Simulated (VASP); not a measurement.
Input of a VASP 6.6.1 run:

Contents of INCAR:

```
PREC = Accurate
ENCUT = 600
EDIFF = 1E-6
ISMEAR = 0
SIGMA = 0.1
LREAL = False
LASPH = True
NELM = 200
ALGO = Normal
ISIF = 2
LWAVE = False
LCHARG = False
ISPIN = 2
MAGMOM = 0 0 0 0 0
LORBIT = 11
NBANDS = 24
GGA_COMPAT = False
```

KPOINTS

```
regular mesh
0
Gamma
  3 3 3
```

POSCAR

```
Al2O3
1.0
    1.5008432480      0.8665122532      5.7667137800
   -1.5008432480      0.8665122532      5.7667137800
    0.0000000000     -1.7330245065      5.7667137800
Al O
2 3
Direct
    0.8070612800      0.8070612800      0.8070612800
    0.3067396100      0.3067396100      0.3067396100
    0.9718274100      0.9718274100      0.9718274100
    0.4178758700      0.4178758700      0.4178758700
    0.1934948100      0.1934948100      0.1934948100
```

Potentials or basis: VASP PAW LDA potentials, release 64 (Al, O).

The run is started by

```bash
$ cat potpaw_LDA.64/Al/POTCAR potpaw_LDA.64/O/POTCAR > POTCAR
$ mpirun -np 1 vasp_std > vasp.out
```

Problem. What does it give for the band gap on the k mesh?

Solution. 4.21 eV.

Problem. Estimate the pressure.

Solution. -3.2 GPa.

Forces in eV/Å, atoms in the order of the input:
```
Al   0.000  0.000 -0.016
Al   0.000  0.000  0.003
O    0.000  0.000 -0.007
O    0.000  0.000  0.055
O    0.000  0.000 -0.035
```

Caveat: the k points lie up to 0.81 Å⁻¹ apart.

Run time: the LDA single point behind this (5 atoms in its input) took 56 s of wall time on one MPI rank of Intel Xeon Platinum 8375C (Ice Lake). The host was shared with other jobs, which can slow a run.
